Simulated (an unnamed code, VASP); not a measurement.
This is a calculation of CoNiO2 for the unnamed code.

Contents of input.yaml:

```yaml
crystal:
  lattice:
    - [3.014333, 0.0, 0.0]
    - [0.0, 3.014333, 0.0]
    - [0.0, 0.0, 4.222285]
  atoms:
    - { symbol: Ni, position: [-0.001025, 0.006372, -0.002891], spin: 1.0 }
    - { symbol: Co, position: [0.485166, 0.499294, 0.501636], spin: 2.0 }
    - { symbol: O, position: [-0.004482, 0.014771, 0.485331] }
    - { symbol: O, position: [0.510987, 0.485414, -0.001079] }
kpoints:
  mp_grid: { grid: [9, 9, 6] }
scf:
  occupations: { method: fermi_dirac, width: 0.05 }
hamiltonian:
  xc: pbesol
  pseudopotentials: { kind: all_electron, lapw: { basis_error: 0.001 } }
magnetization:
  spin_polarized: true
output:
  forces: true
  stress: true
  eigenvalues: true
  populations: true
```

Potentials or basis: all-electron LAPW, scalar-relativistic.

Launch:

```console
$ dft run input.yaml --threads 4 --pin off --max-ram 12288MiB --backend cpu --events-out ev --progress --plain --runs-dir out
```

Problem. Translate it to VASP 6.6.1. Potentials there: VASP PAW PBE potentials, release 64 (Ni, Co, O).

Solution. As run (the cutoff follows the program's own potentials):

The input INCAR:

```
SYSTEM = CoNiO2
PREC = Accurate
ENCUT = 520
EDIFF = 1E-7
ISMEAR = -1
SIGMA = 0.05
LREAL = .False.
LASPH = .True.
NELM = 150
ALGO = Normal
ISIF = 2
LWAVE = .False.
LCHARG = .False.
ISPIN = 2
MAGMOM = 1 2 0 0
LORBIT = 11
LMAXMIX = 4
GGA = PS
NBANDS = 28
```

KPOINTS

```
Automatic mesh
0
Gamma
  9 9 6
  0 0 0
```

The input POSCAR:

```
CoNiO2
1.0
    3.0143330000      0.0000000000      0.0000000000
    0.0000000000      3.0143330000      0.0000000000
    0.0000000000      0.0000000000      4.2222850000
Ni Co O
1 1 2
Direct
   -0.0010250000      0.0063720000     -0.0028910000
    0.4851660000      0.4992940000      0.5016360000
   -0.0044820000      0.0147710000      0.4853310000
    0.5109870000      0.4854140000     -0.0010790000
```

Potentials or basis: VASP PAW PBE potentials, release 64 (Ni, Co, O).

Command:

```sh
$ cat potpaw_PBE.64/Ni/POTCAR potpaw_PBE.64/Co/POTCAR potpaw_PBE.64/O/POTCAR > POTCAR
$ mpirun -np 1 vasp_std > vasp.out
```

Both were run:

|  | VASP | unnamed code | unnamed code less VASP |
| --- | --- | --- | --- |
| gap on the k mesh at the Fermi level (eV) | none | none | - |
| pressure (GPa) | -12.1 | -11.5 | +0.57 |
| traceless stress, the component that is largest in VASP (GPa) | 0.97 | 1.25 | +0.279 |
| rms of the force components (eV/Å) | 0.087 | 0.086 | -0.0009 |
| net moment per atom (μB) | 1.11 | 1.14 | +0.026 |
| size of the moment on the site where the two differ most (μB) | 1.31 | 1.38 | +0.077 |

VASP's potentials were made for PBE, not for PBEsol. Site moments also hang on the region over which each program counts them. Atom by atom the forces differ by 0.009 eV/Å (rms over components). A gap of «none» marks a metal or a gap that the smearing closes. The unnamed code ran all-electron here, and VASP with PAW potentials.

Cost of the runs:

|  | unnamed code | VASP |
| --- | --- | --- |
| wall time | 285 s | not given |
| run on | 4 threads | 1 core |
| processor | Intel Xeon Platinum 8375C (Ice Lake) | AMD EPYC 9R45 (Zen 5) |
| launch command | `dft run input.yaml --threads 4 --pin off --max-ram 12288MiB --backend cpu --events-out ev --progress --plain --runs-dir out` | `mpirun -np 1 vasp_std > vasp.out` |

Each run was timed once on a shared host, so it is rough. A time includes anything else that the run computed. The unnamed code was a development build. These times show the scale of the cost.
